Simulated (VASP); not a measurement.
# Cr (Im-3m) in VASP: further runs

Cr is run at these levels: PBE; tasks: single point.

All numbers are computed with VASP 6.6.1; they aren't measurements. Logs are shortened: lines on timing, memory, paths and dates and some standing lists are left out, and cuts for length are marked.

## (1) The cell of the first run

It takes space group Im-3m (No. 229, cubic). The conventional cell has a = 2.849 Å, b = 2.849 Å, c = 2.849 Å, α = 90.00°, β = 90.00°, γ = 90.00°. Within 3.3 Å of Cr (site symmetry m-3m) lie 14 Cr at 2.47 to 2.85 Å.

## (2) Single point, PBE

INCAR reads:

```
ALGO = Normal ; EDIFF = 1E-7
ENCUT = 520 ; GGA = PE
ISIF = 2 ; ISMEAR = 1
LASPH = True ; LCHARG = True
LELF = True ; LREAL = False
LVHAR = True ; LWAVE = False
NBANDS = 12 ; NELM = 80
PREC = Accurate ; SIGMA = 0.3
```

KPOINTS reads:

```
k-points
0
Gamma
  15 15 15
```

POSCAR reads:

```
Cr
1.0
   -1.4243177237      1.4243177237      1.4243177237
    1.4243177237     -1.4243177237      1.4243177237
    1.4243177237      1.4243177237     -1.4243177237
Cr
1
Direct
    0.0000000000      0.0000000000      0.0000000000
```

Potentials or basis: VASP PAW PBE potentials, release 64 (Cr_pv).

On the command line:

```
> cat potpaw_PBE.64/Cr_pv/POTCAR > POTCAR
> mpirun -np 1 vasp_std > vasp.out
```

OUTCAR:

```text
EDIFF = 1E-7
   ENCUT = 520
   GGA = PE
   ISIF = 2
   ISMEAR = 1
   LASPH = True
   LREAL = False
   NELM = 80
   PREC = Accurate

 ion  position               nearest neighbor table
   1  0.000  0.000  0.000-

  LATTYP: Found a body centered cubic cell.
 ALAT       =     2.8486354474

  Lattice vectors:

 A1 = (  -1.4243177237,   1.4243177237,   1.4243177237)
 A2 = (   1.4243177237,  -1.4243177237,   1.4243177237)
 A3 = (   1.4243177237,   1.4243177237,  -1.4243177237)

Analysis of symmetry for initial positions (statically):
=====================================================================
 Subroutine PRICEL returns:
 Original cell was already a primitive cell.

 Routine SETGRP: Setting up the symmetry group for a
 body centered cubic supercell.

 Subroutine GETGRP returns: Found 48 space group operations
 (whereof 48 operations were pure point group operations)
 out of a pool of 48 trial point group operations.

The static configuration has the point symmetry O_h .

Analysis of symmetry for dynamics (positions and initial velocities):
=====================================================================
 Subroutine PRICEL returns:
 Original cell was already a primitive cell.

 Routine SETGRP: Setting up the symmetry group for a
 body centered cubic supercell.

 Subroutine GETGRP returns: Found 48 space group operations
 (whereof 48 operations were pure point group operations)
 out of a pool of 48 trial point group operations.

The dynamic configuration has the point symmetry O_h .

 Subroutine INISYM returns: Found 48 space group operations
 (whereof 48 operations are pure point group operations),
 and found     1 'primitive' translations

----------------------------------------------------------------------------------------

                                     Primitive cell

  volume of cell :      11.5579

  direct lattice vectors                    reciprocal lattice vectors
    -1.424317724  1.424317724  1.424317724     0.000000000  0.351045270  0.351045270
     1.424317724 -1.424317724  1.424317724     0.351045270  0.000000000  0.351045270
     1.424317724  1.424317724 -1.424317724     0.351045270  0.351045270  0.000000000

  length of vectors
     2.466990664  2.466990664  2.466990664     0.496452982  0.496452982  0.496452982

  position of ions in fractional coordinates (direct lattice)
     0.000000000  0.000000000  0.000000000

  ion indices of the primitive-cell ions
   primitive index   ion index
                 1           1

----------------------------------------------------------------------------------------

 KPOINTS: k-points

Automatic generation of k-mesh.
 Grid dimensions read from file:
 generate k-points for:   15   15   15

 Generating k-lattice:

  Cartesian coordinates                     Fractional coordinates (reciprocal lattice)
     0.000000000  0.023403018  0.023403018     0.066666667  0.000000000  0.000000000
     0.023403018  0.000000000  0.023403018     0.000000000  0.066666667  0.000000000
     0.023403018  0.023403018  0.000000000     0.000000000  0.000000000  0.066666667

  Length of vectors
     0.033096865  0.033096865  0.033096865

  Shift w.r.t. Gamma in fractional coordinates (k-lattice)
     0.000000000  0.000000000  0.000000000

 Subroutine IBZKPT returns following result:
 ===========================================

 Found    120 irreducible k-points:

 Following reciprocal coordinates:
            Coordinates               Weight
  0.000000  0.000000  0.000000      1.000000
  0.066667  0.000000  0.000000     12.000000
  0.133333  0.000000  0.000000     12.000000
  0.200000  0.000000  0.000000     12.000000
  0.266667  0.000000  0.000000     12.000000
  0.333333  0.000000  0.000000     12.000000
[... 16 lines left out ...]
  0.333333  0.200000 -0.000000     48.000000
  0.400000  0.200000  0.000000     24.000000
 [... further k-points ...]
   k-points           NKPTS =    120   k-points in BZ     NKDIM =    120   number of bands    NBANDS=     12
   number of dos      NEDOS =    301   number of ions     NIONS =      1
   total plane-waves  NPLWV =   5832
   dimension x,y,z NGX =    18 NGY =   18 NGZ =   18
   dimension x,y,z NGXF=    36 NGYF=   36 NGZF=   36
   ions per type =               1
   NGX,Y,Z   is equivalent  to a cutoff of  12.13, 12.13, 12.13 a.u.
   NGXF,Y,Z  is equivalent  to a cutoff of  24.26, 24.26, 24.26 a.u.
 SYSTEM =  unknown system
   PREC   = accura    normal or accurate (medium, high low for compatibility)
   ISTART =      0    job   : 0-new  1-cont  2-samecut
   ICHARG =      2    charge: 1-file 2-atom 10-const
   ISPIN  =      1    spin polarized calculation?
   LNONCOLLINEAR =      F non collinear calculations
   LSORBIT =      F    spin-orbit coupling
   LASPH  =      T    aspherical Exc in radial PAW
   ENCUT  =  520.0 eV  38.22 Ry    6.18 a.u.   4.59  4.59  4.59*2*pi/ulx,y,z
   NELM   =     80;   NELMIN=  2; NELMDL= -5     # of ELM steps
   EDIFF  = 0.1E-06   stopping-criterion for ELM
   LREAL  =      F    real-space projection
   EDIFFG = 0.1E-05   stopping-criterion for IOM
   NSW    =      0    number of steps for IOM
   IBRION =     -1    ionic relax: 0-MD 1-quasi-New 2-CG
   NFREE  =      0    steps in history (QN), initial steepest desc. (CG)
   ISIF   =      2    stress and relaxation
   ISYM   =      2    0-nonsym 1-usesym 2-fastsym
   POTIM  = 0.5000    time-step for ionic-motion
   TEBEG  =    0.0;   TEEND  =   0.0 temperature during run
   PSTRESS=    0.0 pullay stress
   NELECT =      12.0000    total number of electrons
   NUPDOWN=      -1.0000    fix difference up-down
   EMIN   =  10.00;   EMAX   =-10.00  energy-range for DOS
   EFERMI =   0.00;   METHOD = LEGACY
   ISMEAR =     1;   SIGMA  =   0.30  broadening in eV -4-tet -1-fermi 0-gaus
   EFERMI_NEDOS =   21; number of points for ismear=-14 and -15
   IALGO  =     38    algorithm
   IMIX   =      4    mixing-type and parameters
     AMIX     =   0.40;   BMIX     =  1.00
     AMIX_MAG =   1.60;   BMIX_MAG =  1.00
  volume/ion in A,a.u.               =      11.56        78.00
  Fermi-wavevector in a.u.,A,eV,Ry     =   1.657709  3.132616 37.388811  2.748000
  Thomas-Fermi vector in A             =   2.745415
   LORBIT       =      0    0 simple, 1 ext, 2 COOP (PROOUT), +10 PAW based schemes
   GGA     = PE    functional components
   LHFCALC =     F    Hartree Fock is set to
   AEXX    =    0.0000 exact exchange contribution
   IVDW    =     0    specifies the selected vdW correction
   LEPSILON=     F    determine dielectric tensor
   LRPA    =     F    only Hartree local field effects (RPA)
 non-spin polarized calculation
 Methfessel and Paxton  Order N= 1 SIGMA  =   0.30
  energy-cutoff  :      520.00
  volume of cell :       11.56
 maximum number of plane-waves:       324
   NGX =  9   NGY =  9   NGZ =  9

 number of electron      11.9999993 magnetization

 Free energy of the ion-electron system (eV)
  ---------------------------------------------------
  ext. energy  EPLUGINS =         0.00000000
  ---------------------------------------------------
  free energy    TOTEN  =        -9.51151359 eV

  energy without entropy =       -9.50932692  energy(sigma->0) =       -9.51078470

 E-fermi :  10.9753     XC(G=0): -13.6694

 val. band max:       10.9734888935   @ k =   0.0667   0.0667   0.0667
 cond. band min:      10.9811620563   @ k =   0.1333   0.0667   0.0000
 fundamental gap:      0.0076731628
 Fermi energy:        10.9753010641

 k-point     1 :       0.0000    0.0000    0.0000
  band No.  band energies     occupation
      1     -31.7566      2.00000
      2     -31.7566      2.00000
      3     -31.7566      2.00000
      4       3.1091      2.00000
      5      10.0585      2.00014
      6      10.0585      2.00014
      7      10.0585      2.00014
      8      12.1111     -0.00000
      9      12.1111     -0.00000
     10      18.0805      0.00000
     11      33.2607      0.00000
     12      33.2607      0.00000

 k-point     2 :       0.0667    0.0000    0.0000
  band No.  band energies     occupation
      1     -31.7979      2.00000
      2     -31.7693      2.00000
      3     -31.7568      2.00000
      4       3.3041      2.00000
      5       9.9831      2.00003
      6      10.0455      2.00011
      7      10.1904      2.00136
      8      12.0273     -0.00001
      9      12.1164     -0.00000
     10      18.0804      0.00000
     11      32.8023      0.00000
     12      33.2011      0.00000

 k-point     3 :       0.1333    0.0000    0.0000
  band No.  band energies     occupation
      1     -31.9138      2.00000
      2     -31.8049      2.00000
      3     -31.7575      2.00000
      4       3.8649      2.00000
      5       9.7750      2.00000
      6       9.9781      2.00003
      7      10.5737      2.06751
      8      11.8541     -0.00028
      9      12.1357     -0.00000
     10      18.0803      0.00000
     11      31.5110      0.00000
     12      32.8244      0.00000
[... 286 lines left out ...]
 k-point    23 :       0.3333    0.2000   -0.0000
  band No.  band energies     occupation
      1     -32.5421      2.00000
      2     -32.1485      2.00000
      3     -31.8457      2.00000
      4       7.4467      2.00000
      5       8.6235      2.00000
      6       9.6943      2.00000
      7      11.9994     -0.00002
      8      12.6526     -0.00000
      9      15.9638     -0.00000
     10      18.0763      0.00000
     11      21.8224      0.00000
     12      25.0780      0.00000

 k-point    24 :       0.4000    0.2000    0.0000
  band No.  band energies     occupation
      1     -32.5567      2.00000
      2     -32.1734      2.00000
      3     -31.8475      2.00000
      4       7.4261      2.00000
      5       8.6137      2.00000
      6       9.8430      2.00000
      7      12.0614     -0.00000
      8      12.7034     -0.00000
      9      16.6694     -0.00000
     10      18.0734      0.00000
     11      20.7985      0.00000
     12      24.8634      0.00000

 [... further k-points ...]
[... 5 lines left out ...]
  --------------------------------------------------------------------------------------
  -------------------------------------------------------------------------------------
  Total       -0.0508201     -0.0508201     -0.0508201      0.0000000     -0.0000000      0.0000000
  in kB       -7.0447471     -7.0447471     -7.0447471      0.0000000     -0.0000000      0.0000000
  external PRESSURE =      -7.0447471 kB  Pullay stress =       0.0000000 kB

 VOLUME and BASIS-vectors are now :
 -----------------------------------------------------------------------------
  energy-cutoff  :      520.00
  volume of cell :       11.56
      direct lattice vectors                 reciprocal lattice vectors
    -1.424317724  1.424317724  1.424317724     0.000000000  0.351045270  0.351045270
     1.424317724 -1.424317724  1.424317724     0.351045270  0.000000000  0.351045270
     1.424317724  1.424317724 -1.424317724     0.351045270  0.351045270  0.000000000

 POSITION                                       TOTAL-FORCE (eV/Angst)
 -----------------------------------------------------------------------------------
      0.00000      0.00000      0.00000         0.000000      0.000000     -0.000000
 -----------------------------------------------------------------------------------
    total drift:                                0.000000     -0.000000     -0.000000

  FREE ENERGIE OF THE ION-ELECTRON SYSTEM (eV)
  ---------------------------------------------------
  free  energy   TOTEN  =        -9.5115135897 eV

  energy  without entropy=       -9.5093269188  energy(sigma->0) =       -9.51078470
```

It took 9.1 s on 1 thread of Intel Xeon 6975P-C, shared host; peak memory 0.13 GiB.

Results:

```
Free energy            : -9.5115 eV
Pressure               : -0.7 GPa
Band gap on the k mesh : zero (band 6 reaches 13.28 eV, above the bottom of band 7 at 10.06 eV)
```

Levels at points of the mesh, in eV from the Fermi level:
| k point | band 2 | band 3 | band 4 | band 5 | band 6 | band 7 | band 8 | band 9 | band 10 | band 11 |
| --- | --- | --- | --- | --- | --- | --- | --- | --- | --- | --- |
| (0.00, 0.00, 0.00) | -42.73 | -42.73 | -7.87 | -0.92 | -0.92 | -0.92 | 1.14 | 1.14 | 7.11 | 22.29 |

Caveat: the run has no spin polarisation. Spin polarisation is off, so any magnetic state and its effect on volume and gap are missing.

(Continued in part 2 of 3.)
